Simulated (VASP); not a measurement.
# Sn (I4_1/amd) in VASP: vibrations by perturbation theory with PBEsol

Aim: the vibrations by perturbation theory of Sn with PBEsol.

Program: VASP 6.6.1. These are calculated values, not measurements. Logs are shortened: lines on timing, memory, paths and dates and some standing lists are left out, and cuts for length are marked.

### Step 1. The cell of the first run

The structure is tetragonal, space group I4_1/amd (No. 141). Conventional cell: a = 5.847 Å, b = 5.847 Å, c = 3.151 Å, α = 90.00°, β = 90.00°, γ = 90.00°. Within 4.0 Å of Sn (site symmetry -4m2) lie 10 Sn at 3.03 to 3.76 Å.

### Step 2. Vibrations by perturbation theory, PBEsol

The input, INCAR:

```
SYSTEM = Sn
PREC = Accurate ; ENCUT = 520
EDIFF = 1E-8 ; ISMEAR = -1
SIGMA = 0.15 ; LREAL = .False.
LASPH = .True. ; NELM = 60
ALGO = Normal ; ISIF = 2
LWAVE = .False. ; LCHARG = .False.
GGA = PS ; IBRION = 8
NSW = 1
```

The input, KPOINTS:

```
regular mesh
0
Gamma
  16 16 16
  0 0 0
```

The input, POSCAR:

```
Sn
1.0
   -2.9236114143      2.9236114143      1.5755117641
    2.9236114143     -2.9236114143      1.5755117641
    2.9236114143      2.9236114143     -1.5755117641
Sn
2
Direct
    0.0000000000      0.0000000000      0.0000000000
    0.7500000000      0.2500000000      0.5000000000
```

Potentials or basis: VASP PAW PBE potentials, release 64 (Sn_d).

The run is started by

```
$ cat potpaw_PBE.64/Sn_d/POTCAR > POTCAR
$ mpirun -np 1 vasp_std > vasp.out
```

OUTCAR:

```text
SYSTEM = Sn
   PREC = Accurate
   ENCUT = 520
   EDIFF = 1E-8
   ISMEAR = -1
   LREAL = .False.
   LASPH = .True.
   NELM = 60
   ISIF = 2
   GGA = PS
   IBRION = 8
   NSW = 1

 ion  position               nearest neighbor table
   1  0.000  0.000  0.000-   2 3.03   2 3.03   2 3.03   2 3.03
   2  0.750  0.250  0.500-   1 3.03   1 3.03   1 3.03   1 3.03

  LATTYP: Found a body centered tetragonal cell.
 ALAT       =     5.8472228286
 C/A-ratio  =     0.5388923290

  Lattice vectors:

 A1 = (  -2.9236114143,   2.9236114143,   1.5755117641)
 A2 = (   2.9236114143,  -2.9236114143,   1.5755117641)
 A3 = (   2.9236114143,   2.9236114143,  -1.5755117641)

Analysis of symmetry for initial positions (statically):
=====================================================================
 Subroutine PRICEL returns:
 Original cell was already a primitive cell.

 Routine SETGRP: Setting up the symmetry group for a
 body centered tetragonal supercell.

 Subroutine GETGRP returns: Found 16 space group operations
 (whereof  8 operations were pure point group operations)
 out of a pool of 16 trial point group operations.

The static configuration has the point symmetry D_2d.
 The point group associated with its full space group is D_4h.

Analysis of symmetry for dynamics (positions and initial velocities):
=====================================================================
 Subroutine PRICEL returns:
 Original cell was already a primitive cell.

 Routine SETGRP: Setting up the symmetry group for a
 body centered tetragonal supercell.

 Subroutine GETGRP returns: Found 16 space group operations
 (whereof  8 operations were pure point group operations)
 out of a pool of 16 trial point group operations.

The dynamic configuration has the point symmetry D_2d.
 The point group associated with its full space group is D_4h.

 Subroutine INISYM returns: Found 16 space group operations
 (whereof  8 operations are pure point group operations),
 and found     1 'primitive' translations

----------------------------------------------------------------------------------------

                                     Primitive cell

  volume of cell :      53.8668

  direct lattice vectors                    reciprocal lattice vectors
    -2.923611414  2.923611414  1.575511764     0.000000000  0.171021360  0.317357199
     2.923611414 -2.923611414  1.575511764     0.171021360  0.000000000  0.317357199
     2.923611414  2.923611414 -1.575511764     0.171021360  0.171021360  0.000000000

  length of vectors
     4.424618031  4.424618031  4.424618031     0.360505058  0.360505058  0.241860727

  position of ions in fractional coordinates (direct lattice)
     0.000000000  0.000000000  0.000000000
     0.750000000  0.250000000  0.500000000

  ion indices of the primitive-cell ions
   primitive index   ion index
                 1           1
                 2           2

----------------------------------------------------------------------------------------

 KPOINTS: regular mesh

Automatic generation of k-mesh.
 Grid dimensions read from file:
 generate k-points for:   16   16   16

 Generating k-lattice:

  Cartesian coordinates                     Fractional coordinates (reciprocal lattice)
     0.000000000  0.010688835  0.019834825     0.062500000  0.000000000  0.000000000
     0.010688835  0.000000000  0.019834825     0.000000000  0.062500000  0.000000000
     0.010688835  0.010688835  0.000000000     0.000000000  0.000000000  0.062500000

  Length of vectors
[... 83 lines left out ...]
   IVDW    =     0    specifies the selected vdW correction
   LEPSILON=     F    determine dielectric tensor
   LRPA    =     F    only Hartree local field effects (RPA)
 non-spin polarized calculation
  energy-cutoff  :      520.00
  volume of cell :       53.87
 maximum number of plane-waves:      1470
 NGX is ok and might be reduce to    36

--------------------------------------- Ionic step        1  -------------------------------------------

 number of electron      28.0000000 magnetization

 Free energy of the ion-electron system (eV)
  ---------------------------------------------------
  ext. energy  EPLUGINS =         0.00000000
  ---------------------------------------------------
  free energy    TOTEN  =        -8.55645422 eV

  energy without entropy =       -8.48770956  energy(sigma->0) =       -8.52208189

 E-fermi :   7.8968     XC(G=0): -10.4869

 val. band max:        7.8915688657   @ k =  -0.2500   0.1250   0.0000
 cond. band min:       7.9000026741   @ k =   0.1875   0.0625   0.0000
 fundamental gap:      0.0084338084
 Fermi energy:         7.8968124454

 k-point     1 :       0.0000    0.0000    0.0000
  band No.  band energies     occupation
      1     -13.6481      2.00000
      2     -13.5728      2.00000
      3     -13.5204      2.00000
      4     -13.5178      2.00000
      5     -13.3496      2.00000
      6     -13.3496      2.00000
[... 481 lines left out ...]
      5     -13.3511      2.00000
      6     -13.3479      2.00000
[... 10 lines left out ...]
     17      13.8514      0.00000
     18      15.0098      0.00000

 [... further k-points ...]

------------------------ aborting loop because EDIFF is reached ----------------------------------------

  FORCE on cell =-STRESS in cart. coord.  units (eV):
  Direction    XX          YY          ZZ          XY          YZ          ZX
  --------------------------------------------------------------------------------------
  -------------------------------------------------------------------------------------
  Total       -0.0200325     -0.0200325     -0.0190472      0.0000000      0.0000000      0.0000000
  in kB       -0.5958344     -0.5958344     -0.5665273      0.0000000      0.0000000      0.0000000
  external PRESSURE =      -0.5860654 kB  Pullay stress =       0.0000000 kB

 VOLUME and BASIS-vectors are now :
 -----------------------------------------------------------------------------
  energy-cutoff  :      520.00
  volume of cell :       53.87
      direct lattice vectors                 reciprocal lattice vectors
    -2.923611414  2.923611414  1.575511764     0.000000000  0.171021360  0.317357199
     2.923611414 -2.923611414  1.575511764     0.171021360  0.000000000  0.317357199
     2.923611414  2.923611414 -1.575511764     0.171021360  0.171021360  0.000000000

 POSITION                                       TOTAL-FORCE (eV/Angst)
 -----------------------------------------------------------------------------------
      0.00000      0.00000      0.00000        -0.000000      0.000000      0.000000
      0.00000      2.92361      0.78776         0.000000     -0.000000     -0.000000
 -----------------------------------------------------------------------------------
    total drift:                               -0.000000      0.000000     -0.000000

  FREE ENERGIE OF THE ION-ELECTRON SYSTEM (eV)
  ---------------------------------------------------
  free  energy   TOTEN  =        -8.5564542181 eV

  energy  without entropy=       -8.4877095619  energy(sigma->0) =       -8.52208189

[... ionic steps 2 to 3 ...]

--------------------------------------- Ionic step        4  -------------------------------------------

------------------------ aborting loop because EDIFF is reached ----------------------------------------

[... ionic steps 5 to 5 ...]

--------------------------------------- Ionic step        6  -------------------------------------------

 Free energy of the ion-electron system (eV)
  ---------------------------------------------------
  ---------------------------------------------------
  free energy    TOTEN  =        -0.20987348 eV

  energy without entropy =       -0.20987348

------------------------ aborting loop because EDIFF is reached ----------------------------------------

 INTERNAL STRAIN TENSOR  FOR ION    1  DIRECTION 3   (eV/Angst):
 -----------------------------------------------------------------------------
    -2.61558  0.00000  0.00000
     0.00000  2.61228  0.00000
     0.00000  0.00000 -0.00167

 INTERNAL STRAIN TENSOR FOR ION    2 for displacements in x,y,z  (eV/Angst):
          X           Y           Z          XY          YZ          ZX
  --------------------------------------------------------------------------------
  x     0.00000     0.00000     0.00000     0.00000     0.00000     2.01112
  y     0.00000     0.00000     0.00000     0.00000    -1.82143     0.00000
  z     2.61393    -2.61393     0.00000     0.00000     0.00000     0.00000

 SECOND DERIVATIVES (NOT SYMMETRIZED)
 ------------------------------------
               1X          1Y          1Z          2X          2Y          2Z
  1X    -3.695954    0.000000    0.000000    3.695954    0.000000    0.000000
  1Y     0.000000   -3.695954    0.000000    0.000000    3.695954    0.000000
  1Z     0.000000    0.000000   -0.429201    0.000000    0.000000    0.429201
  2X     3.695954    0.000000    0.000000   -3.695954    0.000000    0.000000
  2Y     0.000000    3.695954    0.000000    0.000000   -3.695954    0.000000
  2Z     0.000000    0.000000    0.429201    0.000000    0.000000   -0.429201

 Eigenvectors and eigenvalues of the dynamical matrix
 ----------------------------------------------------

   1 f  =    3.901084 THz    24.511235 2PiTHz  130.126161 cm-1    16.133581 meV
             X         Y         Z           dx          dy          dz
      0.000000  0.000000  0.000000     0.707107    0.000000    0.000000
      0.000000  2.923611  0.787756    -0.707107    0.000000    0.000000
[... 16 lines left out ...]
   5 f  =    0.000000 THz     0.000000 2PiTHz    0.000000 cm-1     0.000000 meV
             X         Y         Z           dx          dy          dz
      0.000000  0.000000  0.000000     0.707107    0.000000    0.000000
      0.000000  2.923611  0.787756     0.707107    0.000000    0.000000

   6 f/i=    0.000000 THz     0.000000 2PiTHz    0.000001 cm-1     0.000000 meV
             X         Y         Z           dx          dy          dz
      0.000000  0.000000  0.000000     0.000000    0.691759   -0.146524
      0.000000  2.923611  0.787756     0.000000    0.691759   -0.146524

--------------------------------------------------------------------------------------------------------

 ELASTIC MODULI CONTR FROM IONIC RELAXATION (kBar)
 Direction    XX          YY          ZZ          XY          YZ          ZX
 --------------------------------------------------------------------------------
 XX        -473.4958    473.4958      0.0000      0.0000     -0.0000      0.0000
 YY         473.4958   -473.4958      0.0000      0.0000      0.0000     -0.0000
 ZZ           0.0000      0.0000      0.0000      0.0000      0.0000      0.0000
 XY           0.0000      0.0000      0.0000      0.0000      0.0000      0.0000
 YZ          -0.0000      0.0000      0.0000      0.0000    -26.6987     -0.0000
 ZX           0.0000     -0.0000      0.0000      0.0000      0.0000    -32.5492
 --------------------------------------------------------------------------------
```

Wall time 83 min (1 thread of Oxide Virtual Turin-like, shared host); peak memory 1.8 GiB.

Results:

```
Highest phonon frequency at Γ : 130 cm⁻¹
```

Phonon frequencies in cm⁻¹ (negative: imaginary):
```csv
q point,frequencies
"(0.000, 0.000, 0.000)",0 0 0 44 130 130
```

Caveat: the PAW data sets were made with another functional, which shifts forces and pressure a little; spin-orbit coupling is left out, which moves the levels of the heavy elements.
